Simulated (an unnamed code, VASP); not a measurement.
Cd: VASP beside the unnamed code

```
Cd
1.0
     3.01650    0.00000    0.00000
    -1.50825    2.61236    0.00000
     0.00000    0.00000    6.00137
Cd
2
Direct
  0.33333 0.66667 0.25000
  0.66667 0.33333 0.75000
```

Change from the starting cell: volume scaled by 1.06.

Alike in both runs: task single point; functional PBEsol; k mesh 14 × 14 × 6; occupations fermi-dirac, width 0.03 eV; no spin polarisation.

```csv
,VASP,unnamed code
version,VASP 6.6.1,unnamed code
potentials or method,"VASP PAW PBE potentials, release 64 (Cd), cutoff 520 eV","all-electron LAPW, scalar-relativistic"
```

|  | VASP | unnamed code | unnamed code less VASP |
| --- | --- | --- | --- |
| pressure (GPa) | -4.2 | -4.5 | -0.25 |
| traceless stress, the component that is largest in VASP (GPa) | 0.76 | 0.89 | +0.127 |

VASP's potentials were made for PBE, not for PBEsol. The unnamed code ran all-electron here, and VASP with PAW potentials.

Run times:

- unnamed code: 27 s of wall time on 1 thread of an Arm Neoverse V1, started by `dft run input.yaml --threads 1 --pin off --max-ram 2048MiB --backend cpu --events-out ev --progress --plain --runs-dir out`.

Each run was timed once on a host shared with other jobs, which can slow it. A run may also have computed things that aren't shown. The unnamed code was a development build. These times show the scale of the cost.
